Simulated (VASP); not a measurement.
Input of a VASP 6.6.1 run:

INCAR

```
SYSTEM = Co
ALGO = Normal
EDIFF = 1E-6
ENCUT = 520
GGA = RP
ISIF = 2
ISMEAR = -1
LASPH = .True.
LCHARG = .False.
LREAL = .False.
LWAVE = .False.
NBANDS = 16
NELM = 60
PREC = Accurate
SIGMA = 0.1
```

Contents of KPOINTS:

```
k-points
0
Gamma
  24 24 13
  0 0 0
```

File POSCAR:

```
Co
1.0
    2.4446111346      0.0000000000      0.0000000000
   -1.2223055673      2.1170953450      0.0000000000
    0.0000000000      0.0000000000      3.9387349345
Co
2
Direct
    0.3333333333      0.6666666667      0.2500000000
    0.6666666667      0.3333333333      0.7500000000
```

Potentials or basis: VASP PAW PBE potentials, release 64 (Co).

Run with:

```sh
$ cat potpaw_PBE.64/Co/POTCAR > POTCAR
$ mpirun -np 1 vasp_std > vasp.out
```

Q: What does it give for the band gap on the k mesh?

A: Zero (bands 9 and 10 overlap by 1.57 eV).

Q: Predict the pressure.

A: 9.6 GPa.

Stress tensor (GPa, compression positive):
```
9.59 0.00 0.00
0.00 9.59 0.00
0.00 0.00 9.69
```

Caveat: the cell stands under pressure; the PAW data sets were made with another functional, which shifts forces and pressure a little; the run has no spin polarisation. Spin polarisation is off, so any magnetic state and its effect on volume and gap are missing.

Cost: the RPBE single point behind this (2 atoms in its input) took 49 s (wall time) on one MPI rank of Intel Xeon 6975P-C (Granite Rapids). The host was shared, so the time is rough.
